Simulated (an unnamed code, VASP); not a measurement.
Two plane-wave programs on HfSiO4

```
CELL_PARAMETERS angstrom
-3.29101 3.29101 2.98307
3.29101 -3.29101 2.98307
3.29101 3.29101 -2.98307
ATOMIC_POSITIONS crystal
Hf 0.00000 0.00000 0.00000
Hf 0.75000 0.25000 0.50000
Si 0.25000 0.75000 0.50000
Si 0.50000 0.50000 0.00000
O 0.13333 0.31813 0.81521
O 0.06813 0.75292 0.68479
O 0.06813 0.38333 0.31521
O 0.50292 0.31813 0.18479
O 0.68187 0.49708 0.81521
O 0.61667 0.93187 0.68479
O 0.24708 0.93187 0.31521
O 0.68187 0.86667 0.18479
```

Alike in both runs: functional PBEsol; k mesh 6 × 6 × 6; occupations gaussian, width 0.02 eV; no spin polarisation.

The unnamed code relaxed the structure, and its values are those at the end. VASP's run is a single point on that final structure, the one shown.

|  | VASP | unnamed code |
| --- | --- | --- |
| version | VASP 6.6.1 | unnamed code |
| potentials or method | VASP PAW PBE potentials, release 64 (Hf_pv, Si, O) | scalar-relativistic, plane waves, PAW |
| plane-wave cutoff (eV) | 520 | 420 |
| valence electrons in the cell | 76 | 108 |

|  | VASP | unnamed code | unnamed code less VASP |
| --- | --- | --- | --- |
| gap on the k mesh at the Fermi level (eV) | 5.34 | 5.39 | +0.047 |
| least direct gap on the mesh (eV) | 5.69 | 5.74 | +0.042 |
| pressure (GPa) | -1.3 | 0.0 | +1.33 |
| rms of the force components (eV/Å) | 0.108 | 0.000 | -0.1081 |

VASP's potentials were made for PBE, not for PBEsol. The functional is the same, so the differences come from potentials, cutoffs and numerics. VASP's potentials hold 76 valence electrons a cell and the unnamed code's 108, so a difference there can come from the potentials and not from the codes.

Spin-orbit coupling is off throughout.

Cost of the runs:

|  | unnamed code | VASP |
| --- | --- | --- |
| wall time | 20 s | not given |
| run on | 8 threads | 1 core |
| processor | Arm Neoverse V2 | Intel Xeon Platinum 8259CL (Skylake/Cascade Lake) |
| launch command | `dft run input.yaml --threads 8 --pin off --max-ram 16384MiB --backend cpu --events-out ev --progress --plain --runs-dir out` | `mpirun -np 1 vasp_std > vasp.out` |

Each time is that of a single run on a host shared with other jobs, which can slow it. The unnamed code's time covers its whole relaxation, of 9 steps. The unnamed code was a development build.
